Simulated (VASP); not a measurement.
A run of VASP 6.6.1 is set up as follows.

The input INCAR:

```
SYSTEM = TiH5
PREC = Accurate ; ENCUT = 500
EDIFF = 1E-7 ; ISMEAR = 0
SIGMA = 0.1 ; LREAL = .FALSE.
LASPH = .TRUE. ; NELM = 120
ALGO = Normal ; ISIF = 3
LWAVE = .FALSE. ; LCHARG = .FALSE.
GGA = PE ; IBRION = 2
NSW = 100 ; EDIFFG = -0.01
GGA_COMPAT = .FALSE. ; NELMIN = 4
```

The input KPOINTS:

```
regular mesh
0
G
  14 14 14
  0 0 0
```

POSCAR

```
TiH5
1.0
    0.0000000000      2.4297988358      2.4297988358
    2.4297988358      0.0000000000      2.4297988358
    2.4297988358      2.4297988358      0.0000000000
Ti H
1 5
Direct
    0.0000000000      0.0000000000      0.0000000000
    0.2500000000      0.2500000000      0.2500000000
    0.6267407700      0.6267407700      0.6267407700
    0.1197776900      0.6267407700      0.6267407700
    0.6267407700      0.1197776900      0.6267407700
    0.6267407700      0.6267407700      0.1197776900
```

Potentials or basis: VASP PAW PBE potentials, release 64 (Ti_sv, H).

Command:

```bash
$ cat potpaw_PBE.64/Ti_sv/POTCAR potpaw_PBE.64/H/POTCAR > POTCAR
$ mpirun -np 1 vasp_std > vasp.out
```

**Question.** What does it give for the space group after relaxing (to 0.1 Å)?

**Answer.** F-43m (No. 216).

**Question.** Predict the band gap on the k mesh.

**Answer.** Zero (an odd number of electrons rules out a gap without spin polarisation).

**Question.** Predict the relaxed volume.

**Answer.** 4.76 Å³/atom.

Step by step:
| step | energy change (eV) | largest force (eV/Å) | pressure (GPa) | volume (Å³) |
| --- | --- | --- | --- | --- |
| 1 | 0.0000 | 0.0428 | -0.44 | 28.69 |
| 2 | -0.0004 | 0.0323 | -0.20 | 28.64 |
| 3 | -0.0007 | 0.0030 | 0.47 | 28.48 |
| 4 | -0.0008 | 0.0115 | 0.28 | 28.53 |
| 5 | -0.0008 | 0.0034 | 0.08 | 28.56 |

Caveat: an odd number of electrons without spin polarisation forces a metal; a magnetic or distorted state may lie lower.

The PBE cell relaxation behind this (6 atoms in its input) needed 2 min of wall time on one MPI rank of Intel Xeon Platinum 8375C (Ice Lake). The host was shared, so the time is rough.
